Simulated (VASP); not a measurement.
# C (Fd-3m) in VASP: notebook

The runs below take C through electric field gradients, with PBEsol, r2SCAN.

Program: VASP 6.6.1. These are calculated values, not measurements. Logs are shortened: lines on timing, memory, paths and dates and some standing lists are left out, and cuts for length are marked.

### Step 1. The cell of the first run

It takes space group Fd-3m (No. 227, cubic). Conventional cell: a = 3.619 Å, b = 3.619 Å, c = 3.619 Å, α = 90.00°, β = 90.00°, γ = 90.00°. Within 2.1 Å of C (site symmetry -43m) lie 4 C at 1.57 Å.

### Step 2. Electric field gradients, PBEsol (functional pbesol, volume scaled by 1.04)

INCAR

```
SYSTEM = C
ALGO = Normal
EDIFF = 1E-8
ENCUT = 520
GGA = PS
GGA_COMPAT = .FALSE.
ISIF = 2
ISMEAR = -1
LASPH = .TRUE.
LCHARG = .FALSE.
LEFG = .TRUE.
LREAL = .FALSE.
LWAVE = .FALSE.
NBANDS = 11
NELM = 120
PREC = Accurate
SIGMA = 0.05
```

KPOINTS

```
k-points
0
G
  13 13 13
  0 0 0
```

POSCAR

```
C
1.0
    0.0000000000      1.8092834172      1.8092834172
    1.8092834172      0.0000000000      1.8092834172
    1.8092834172      1.8092834172      0.0000000000
C
2
Direct
    0.0000000000      0.0000000000      0.0000000000
    0.2500000000      0.2500000000      0.2500000000
```

Potentials or basis: VASP PAW PBE potentials, release 64 (C).

The run is started by

```sh
cat potpaw_PBE.64/C/POTCAR > POTCAR
mpirun -np 1 vasp_std > vasp.out
```

OUTCAR:

```text
SYSTEM = C
   EDIFF = 1E-8
   ENCUT = 520
   GGA = PS
   ISIF = 2
   ISMEAR = -1
   LASPH = .TRUE.
   LREAL = .FALSE.
   NELM = 120
   PREC = Accurate

 ion  position               nearest neighbor table
   1  0.000  0.000  0.000-   2 1.57   2 1.57   2 1.57   2 1.57
   2  0.250  0.250  0.250-   1 1.57   1 1.57   1 1.57   1 1.57

  LATTYP: Found a face centered cubic cell.
 ALAT       =     3.6185668344

  Lattice vectors:

 A1 = (   0.0000000000,   1.8092834172,   1.8092834172)
 A2 = (   1.8092834172,   0.0000000000,   1.8092834172)
 A3 = (   1.8092834172,   1.8092834172,   0.0000000000)

Analysis of symmetry for initial positions (statically):
=====================================================================
 Subroutine PRICEL returns:
 Original cell was already a primitive cell.

 Routine SETGRP: Setting up the symmetry group for a
 face centered cubic supercell.

 Subroutine GETGRP returns: Found 48 space group operations
 (whereof 24 operations were pure point group operations)
 out of a pool of 48 trial point group operations.

The static configuration has the point symmetry T_d .
 The point group associated with its full space group is O_h .

Analysis of symmetry for dynamics (positions and initial velocities):
=====================================================================
 Subroutine PRICEL returns:
 Original cell was already a primitive cell.

 Routine SETGRP: Setting up the symmetry group for a
 face centered cubic supercell.

 Subroutine GETGRP returns: Found 48 space group operations
 (whereof 24 operations were pure point group operations)
 out of a pool of 48 trial point group operations.

The dynamic configuration has the point symmetry T_d .
 The point group associated with its full space group is O_h .

 Subroutine INISYM returns: Found 48 space group operations
 (whereof 24 operations are pure point group operations),
 and found     1 'primitive' translations

----------------------------------------------------------------------------------------

                                     Primitive cell

  volume of cell :      11.8454

  direct lattice vectors                    reciprocal lattice vectors
     0.000000000  1.809283417  1.809283417    -0.276352502  0.276352502  0.276352502
     1.809283417  0.000000000  1.809283417     0.276352502 -0.276352502  0.276352502
     1.809283417  1.809283417  0.000000000     0.276352502  0.276352502 -0.276352502

  length of vectors
     2.558713147  2.558713147  2.558713147     0.478656575  0.478656575  0.478656575

  position of ions in fractional coordinates (direct lattice)
     0.000000000  0.000000000  0.000000000
     0.250000000  0.250000000  0.250000000

  ion indices of the primitive-cell ions
   primitive index   ion index
                 1           1
                 2           2

----------------------------------------------------------------------------------------

 KPOINTS: k-points

Automatic generation of k-mesh.
 Grid dimensions read from file:
 generate k-points for:   13   13   13

 Generating k-lattice:

  Cartesian coordinates                     Fractional coordinates (reciprocal lattice)
    -0.021257885  0.021257885  0.021257885     0.076923077  0.000000000  0.000000000
     0.021257885 -0.021257885  0.021257885     0.000000000  0.076923077  0.000000000
     0.021257885  0.021257885 -0.021257885     0.000000000  0.000000000  0.076923077

  Length of vectors
     0.036819737  0.036819737  0.036819737

  Shift w.r.t. Gamma in fractional coordinates (k-lattice)
     0.000000000  0.000000000  0.000000000

 Subroutine IBZKPT returns following result:
 ===========================================

 Found     84 irreducible k-points:

 Following reciprocal coordinates:
            Coordinates               Weight
  0.000000  0.000000  0.000000      1.000000
  0.076923  0.000000  0.000000      8.000000
  0.153846  0.000000  0.000000      8.000000
  0.230769  0.000000  0.000000      8.000000
  0.307692  0.000000  0.000000      8.000000
  0.384615  0.000000  0.000000      8.000000
[... 16 lines left out ...]
  0.384615  0.153846  0.000000     24.000000
  0.461538  0.153846  0.000000     24.000000
 [... further k-points ...]
   k-points           NKPTS =     84   k-points in BZ     NKDIM =     84   number of bands    NBANDS=     11
   number of dos      NEDOS =    301   number of ions     NIONS =      2
   total plane-waves  NPLWV =   8000
   dimension x,y,z NGX =    20 NGY =   20 NGZ =   20
   dimension x,y,z NGXF=    40 NGYF=   40 NGZF=   40
   ions per type =               2
   NGX,Y,Z   is equivalent  to a cutoff of  12.99, 12.99, 12.99 a.u.
   NGXF,Y,Z  is equivalent  to a cutoff of  25.99, 25.99, 25.99 a.u.
 SYSTEM =  C
   PREC   = accura    normal or accurate (medium, high low for compatibility)
   ISTART =      0    job   : 0-new  1-cont  2-samecut
   ICHARG =      2    charge: 1-file 2-atom 10-const
   ISPIN  =      1    spin polarized calculation?
   LNONCOLLINEAR =      F non collinear calculations
   LSORBIT =      F    spin-orbit coupling
   LASPH  =      T    aspherical Exc in radial PAW
   ENCUT  =  520.0 eV  38.22 Ry    6.18 a.u.   4.76  4.76  4.76*2*pi/ulx,y,z
   NELM   =    120;   NELMIN=  2; NELMDL= -5     # of ELM steps
   EDIFF  = 0.1E-07   stopping-criterion for ELM
   LREAL  =      F    real-space projection
   EDIFFG = 0.1E-06   stopping-criterion for IOM
   NSW    =      0    number of steps for IOM
   IBRION =     -1    ionic relax: 0-MD 1-quasi-New 2-CG
   NFREE  =      0    steps in history (QN), initial steepest desc. (CG)
   ISIF   =      2    stress and relaxation
   ISYM   =      2    0-nonsym 1-usesym 2-fastsym
   POTIM  = 0.5000    time-step for ionic-motion
   TEBEG  =    0.0;   TEEND  =   0.0 temperature during run
   PSTRESS=    0.0 pullay stress
   NELECT =       8.0000    total number of electrons
   NUPDOWN=      -1.0000    fix difference up-down
   EMIN   =  10.00;   EMAX   =-10.00  energy-range for DOS
   EFERMI =   0.00;   METHOD = LEGACY
   ISMEAR =    -1;   SIGMA  =   0.05  broadening in eV -4-tet -1-fermi 0-gaus
   EFERMI_NEDOS =   21; number of points for ismear=-14 and -15
   IALGO  =     38    algorithm
   IMIX   =      4    mixing-type and parameters
     AMIX     =   0.40;   BMIX     =  1.00
     AMIX_MAG =   1.60;   BMIX_MAG =  1.00
  volume/ion in A,a.u.               =       5.92        39.97
  Fermi-wavevector in a.u.,A,eV,Ry     =   1.436332  2.714274 28.069501  2.063050
  Thomas-Fermi vector in A             =   2.555532
   LORBIT       =      0    0 simple, 1 ext, 2 COOP (PROOUT), +10 PAW based schemes
   GGA     = PS    functional components
   LHFCALC =     F    Hartree Fock is set to
   AEXX    =    0.0000 exact exchange contribution
   IVDW    =     0    specifies the selected vdW correction
   LEPSILON=     F    determine dielectric tensor
   LRPA    =     F    only Hartree local field effects (RPA)
 non-spin polarized calculation
  energy-cutoff  :      520.00
  volume of cell :       11.85
 maximum number of plane-waves:       331
   NGX =  9   NGY =  9   NGZ =  9

 number of electron       8.0000001 magnetization

 Free energy of the ion-electron system (eV)
  ---------------------------------------------------
  ext. energy  EPLUGINS =         0.00000000
  ---------------------------------------------------
  free energy    TOTEN  =       -19.20947911 eV

  energy without entropy =      -19.20947911  energy(sigma->0) =      -19.20947911

 E-fermi :  10.0586     XC(G=0): -13.2204

 val. band max:        9.0935699089   @ k =   0.0000   0.0000   0.0000
 cond. band min:      13.0115889926   @ k =   0.3846   0.3846   0.0000
 fundamental gap:      3.9180190836
 Fermi energy:        10.0586211073

 k-point     1 :       0.0000    0.0000    0.0000
  band No.  band energies     occupation
      1     -11.8553      2.00000
      2       9.0936      2.00000
      3       9.0936      2.00000
      4       9.0936      2.00000
      5      14.5142      0.00000
      6      14.5142      0.00000
      7      14.5142      0.00000
      8      21.4906      0.00000
      9      27.5034      0.00000
     10      35.0868      0.00000
     11      35.0868      0.00000
[... 309 lines left out ...]
 k-point    24 :       0.4615    0.1538    0.0000
  band No.  band energies     occupation
      1      -6.9854      2.00000
      2      -1.8500      2.00000
      3       4.7808      2.00000
      4       5.3295      2.00000
      5      15.8990      0.00000
      6      19.3279      0.00000
      7      19.4332      0.00000
      8      22.4710      0.00000
      9      28.9498      0.00000
     10      31.4691      0.00000
     11      35.3817      0.00000

 [... further k-points ...]
[... 5 lines left out ...]
  --------------------------------------------------------------------------------------
  -------------------------------------------------------------------------------------
  Total       -1.5680046     -1.5680046     -1.5680046      0.0000000      0.0000000      0.0000000
  in kB     -212.0841006   -212.0841006   -212.0841006      0.0000000      0.0000000      0.0000000
  external PRESSURE =    -212.0841006 kB  Pullay stress =       0.0000000 kB

 VOLUME and BASIS-vectors are now :
 -----------------------------------------------------------------------------
  energy-cutoff  :      520.00
  volume of cell :       11.85
      direct lattice vectors                 reciprocal lattice vectors
     0.000000000  1.809283417  1.809283417    -0.276352502  0.276352502  0.276352502
     1.809283417  0.000000000  1.809283417     0.276352502 -0.276352502  0.276352502
     1.809283417  1.809283417  0.000000000     0.276352502  0.276352502 -0.276352502

 POSITION                                       TOTAL-FORCE (eV/Angst)
 -----------------------------------------------------------------------------------
      0.00000      0.00000      0.00000        -0.000000     -0.000000     -0.000000
      0.90464      0.90464      0.90464         0.000000      0.000000      0.000000
 -----------------------------------------------------------------------------------
    total drift:                                0.000000      0.000000      0.000000

  FREE ENERGIE OF THE ION-ELECTRON SYSTEM (eV)
  ---------------------------------------------------
  free  energy   TOTEN  =       -19.2094791096 eV

  energy  without entropy=      -19.2094791096  energy(sigma->0) =      -19.20947911

 Electric field gradients (V/A^2)
---------------------------------------------------------------------
 ion       V_xx      V_yy      V_zz      V_xy      V_xz      V_yz
---------------------------------------------------------------------
   1      -0.000    -0.000    -0.000     0.000     0.000     0.000
   2      -0.000    -0.000    -0.000     0.000     0.000     0.000
---------------------------------------------------------------------

 Electric field gradients after diagonalization (V/A^2)
 (convention: |V_zz| > |V_xx| > |V_yy|)
----------------------------------------------------------------------
 ion       V_xx      V_yy      V_zz     asymmetry (V_yy - V_xx)/ V_zz
----------------------------------------------------------------------
   1      -0.000    -0.000     0.000       0.000
   2      -0.000    -0.000     0.000       0.000
----------------------------------------------------------------------

           NMR quadrupolar parameters

 Cq : quadrupolar parameter    Cq=e*Q*V_zz/h
 eta: asymmetry parameters     (V_yy - V_xx)/ V_zz
 Q  : nuclear electric quadrupole moment in mb (millibarn)
----------------------------------------------------------------------
 ion       Cq(MHz)       eta       Q (mb)
----------------------------------------------------------------------
   1       0.000       0.000       1.000
   2       0.000       0.000       1.000
----------------------------------------------------------------------
```

Wall time 16 s (1 thread of AMD EPYC 7R43 (Zen 3), shared host); peak memory 0.09 GiB.

Results:

```yaml
Free_energy: -19.2095 eV
Pressure: -21.2 GPa
Band_gap_on_the_k_mesh: 3.92 eV, indirect (least direct gap 5.42 eV)
```

Levels at points of the mesh, in eV from the valence-band top:
```tsv
k point	band 2	band 3	band 4	band 5	band 6	band 7
(0.00, 0.00, 0.00)	0.00	0.00	0.00	5.42	5.42	5.42
```

Caveat: the cell differs from its parent crystal (functional pbesol, volume scaled by 1.04); without QUAD_EFG the Cq values of the log hold for a quadrupole moment of 1 mb, not for the nuclei; the PAW data sets were made with another functional, which shifts forces and pressure a little.

### Step 3. Electric field gradients, r2SCAN

This run uses another cell than the first one, of 5.69 Å³/atom, 0.962 times its volume.

POSCAR

```
C
1.0
    0.0000000000      1.7857835700      1.7857835700
    1.7857835700      0.0000000000      1.7857835700
    1.7857835700      1.7857835700      0.0000000000
C
2
Direct
    0.0000000000      0.0000000000      0.0000000000
    0.2500000000      0.2500000000      0.2500000000
```

INCAR.step1

```
  PREC = Accurate
  ENCUT = 580
  ISMEAR = -1
  SIGMA = 0.05
  LREAL = False
  LASPH = True
  NELM = 120
  NBANDS = 11
  GGA = PE
  ALGO = Normal
  EDIFF = 1E-5
  LWAVE = True
  LCHARG = False
  GGA_COMPAT = False
```

INCAR.step2

```
  PREC = Accurate
  ENCUT = 580
  EDIFF = 1E-8
  ISMEAR = -1
  SIGMA = 0.05
  LREAL = False
  LASPH = True
  NELM = 120
  ALGO = Normal
  ISIF = 2
  LWAVE = False
  LCHARG = False
  METAGGA = R2SCAN
  LMIXTAU = True
  LEFG = True
  NBANDS = 11
  ISTART = 1
  GGA_COMPAT = False
```

KPOINTS

```
Automatic mesh
0
Gamma
  13 13 13
```

Potentials or basis: VASP PAW PBE potentials, release 64 (C).

The run is started by

```sh
cat potpaw_PBE.64/C/POTCAR > POTCAR
cp INCAR.step1 INCAR
mpirun -np 1 vasp_std > vasp.out
cp INCAR.step2 INCAR
mpirun -np 1 vasp_std > vasp.out
```

OUTCAR:

```text
PREC = Accurate
   ENCUT = 580
   EDIFF = 1E-8
   ISMEAR = -1
   LREAL = False
   LASPH = True
   NELM = 120
   ISIF = 2
   METAGGA = R2SCAN
   ISTART = 1

 ion  position               nearest neighbor table
   1  0.000  0.000  0.000-   2 1.55   2 1.55   2 1.55   2 1.55
   2  0.250  0.250  0.250-   1 1.55   1 1.55   1 1.55   1 1.55

  LATTYP: Found a face centered cubic cell.
 ALAT       =     3.5715671400

  Lattice vectors:

 A1 = (   0.0000000000,   1.7857835700,   1.7857835700)
 A2 = (   1.7857835700,   0.0000000000,   1.7857835700)
 A3 = (   1.7857835700,   1.7857835700,   0.0000000000)

Analysis of symmetry for initial positions (statically):
=====================================================================
 Subroutine PRICEL returns:
 Original cell was already a primitive cell.

 Routine SETGRP: Setting up the symmetry group for a
 face centered cubic supercell.

 Subroutine GETGRP returns: Found 48 space group operations
[... 524 lines left out ...]
  volume of cell :       11.39
      direct lattice vectors                 reciprocal lattice vectors
     0.000000000  1.785783570  1.785783570    -0.279989137  0.279989137  0.279989137
     1.785783570  0.000000000  1.785783570     0.279989137 -0.279989137  0.279989137
     1.785783570  1.785783570  0.000000000     0.279989137  0.279989137 -0.279989137

 POSITION                                       TOTAL-FORCE (eV/Angst)
 -----------------------------------------------------------------------------------
      0.00000      0.00000      0.00000        -0.000000     -0.000000     -0.000000
      0.89289      0.89289      0.89289         0.000000      0.000000      0.000000
 -----------------------------------------------------------------------------------
    total drift:                                0.000000      0.000000      0.000000

  FREE ENERGIE OF THE ION-ELECTRON SYSTEM (eV)
  ---------------------------------------------------
  free  energy   TOTEN  =       -19.6614065658 eV

  energy  without entropy=      -19.6614065658  energy(sigma->0) =      -19.66140657

 Electric field gradients (V/A^2)
---------------------------------------------------------------------
 ion       V_xx      V_yy      V_zz      V_xy      V_xz      V_yz
---------------------------------------------------------------------
   1      -0.000    -0.000    -0.000    -0.000    -0.000    -0.000
   2      -0.000    -0.000    -0.000    -0.000    -0.000    -0.000
---------------------------------------------------------------------

 Electric field gradients after diagonalization (V/A^2)
 (convention: |V_zz| > |V_xx| > |V_yy|)
----------------------------------------------------------------------
 ion       V_xx      V_yy      V_zz     asymmetry (V_yy - V_xx)/ V_zz
----------------------------------------------------------------------
   1       0.000     0.000    -0.000       0.000
   2       0.000     0.000    -0.000       0.000
----------------------------------------------------------------------

           NMR quadrupolar parameters

 Cq : quadrupolar parameter    Cq=e*Q*V_zz/h
 eta: asymmetry parameters     (V_yy - V_xx)/ V_zz
 Q  : nuclear electric quadrupole moment in mb (millibarn)
----------------------------------------------------------------------
 ion       Cq(MHz)       eta       Q (mb)
----------------------------------------------------------------------
   1      -0.000       0.000       1.000
   2      -0.000       0.000       1.000
----------------------------------------------------------------------
```

OUTCAR.step1:

```text
PREC = Accurate
   ENCUT = 580
   ISMEAR = -1
   LREAL = False
   LASPH = True
[... 558 lines left out ...]
      0.00000      0.00000      0.00000         0.000000      0.000000      0.000000
      0.89289      0.89289      0.89289        -0.000000     -0.000000     -0.000000
 -----------------------------------------------------------------------------------
    total drift:                                0.000000      0.000000      0.000000

  FREE ENERGIE OF THE ION-ELECTRON SYSTEM (eV)
  ---------------------------------------------------
  free  energy   TOTEN  =       -18.1889888585 eV

  energy  without entropy=      -18.1889888585  energy(sigma->0) =      -18.18898886
```

It took 72 s on 1 thread of AMD EPYC 7R43 (Zen 3), shared host; peak memory 0.09 GiB.

What came out:

- Free energy: -19.6614 eV
- Pressure: -3.7 GPa
- Band gap on the k mesh: 4.33 eV, indirect (least direct gap 5.82 eV)

Levels at points of the mesh, in eV from the valence-band top:
```
           k point  band 2  band 3  band 4  band 5  band 6  band 7
(0.00, 0.00, 0.00)    0.00    0.00    0.00    5.82    5.82    5.82
```

Caveat: without QUAD_EFG the Cq values of the log hold for a quadrupole moment of 1 mb, not for the nuclei; the PAW data sets were made with another functional, which shifts forces and pressure a little.
